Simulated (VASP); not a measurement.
RuBrCl, 3 atoms in the cell. The cell holds a slab with vacuum, 3 atoms: a = 3.524 Å, b = 3.524 Å, c = 30.414 Å, α = 90.00°, β = 90.00°, γ = 120.00°. 

- Program: VASP 6.6.1
- Task: single point
- Functional: PBE
- Potentials or basis: VASP PAW PBE potentials, release 64 (Ru_sv, Cl, Br)
- Cutoff: 520 eV
- k mesh: 12 × 12 × 1
- Occupations: fermi-dirac, width 0.02 eV
- Spin: no spin polarisation
- Dipole correction: yes
- Further INCAR settings: ALGO = Normal; EDIFF = 1e-06; NBANDS = 22; NELMDL = -8

Potentials or basis: VASP PAW PBE potentials, release 64 (Ru_sv, Cl, Br).

Run with:

```sh
$ cat potpaw_PBE.64/Ru_sv/POTCAR potpaw_PBE.64/Cl/POTCAR potpaw_PBE.64/Br/POTCAR > POTCAR
$ mpirun -np 1 vasp_std > vasp.out
```

Hardware: 1 thread of Intel(R) Xeon(R) Platinum 8488C (Sapphire Rapids), on a shared host.

Q: Estimate the wall time of this run.

A: It took 3.7 min on 1 thread of Intel(R) Xeon(R) Platinum 8488C (Sapphire Rapids), on a shared host, peak memory 0.52 GiB. Counts: scf iterations 26, k points 19.
